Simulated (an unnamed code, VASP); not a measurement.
BeH2: VASP beside the unnamed code

```xyz
9
Lattice="4.3769 0.0000 0.0000 -2.1884 3.7905 0.0000 0.0000 0.0000 4.7185" Properties=species:S:1:pos:R:3 pbc="T T T"
Be   -1.0942    1.8952    1.5728
Be    1.0942    1.8952    3.1457
Be    2.1884    0.0000    0.0000
H     2.1884    2.3331    2.3593
H     0.0000    1.4573    2.3593
H     3.1148    0.7287    0.7864
H    -0.9263    3.0618    0.7864
H     1.2621    0.7287    3.9321
H     0.9263    3.0618    3.9321
```

Alike in both runs: task single point; functional PBE; k mesh 6 × 6 × 4; occupations gaussian, width 0.1 eV; no spin polarisation.

|  | VASP | unnamed code |
| --- | --- | --- |
| version | VASP 6.6.1 | unnamed code |
| potentials or method | VASP PAW PBE potentials, release 64 (Be, H), cutoff 520 eV | scalar-relativistic, plane waves, PAW |
| valence electrons in the cell | 12 | 12 |

|  | VASP | unnamed code | unnamed code less VASP |
| --- | --- | --- | --- |
| gap on the k mesh at the Fermi level (eV) | 6.00 | 6.00 | +0.006 |
| least direct gap on the mesh (eV) | 6.59 | 6.60 | +0.006 |
| pressure (GPa) | 0.0 | 0.0 | +0.05 |

Cost of the runs:

- unnamed code: 1.6 s of wall time on 4 threads of an Arm Neoverse V1, started by `dft run input.yaml --threads 4 --pin off --max-ram 8192MiB --backend cpu --events-out ev --progress --plain --runs-dir out`.

Each time is that of a single run on a shared host, so it is rough. A run may also have computed things that aren't shown. The unnamed code was a development build. These times show the scale of the cost.
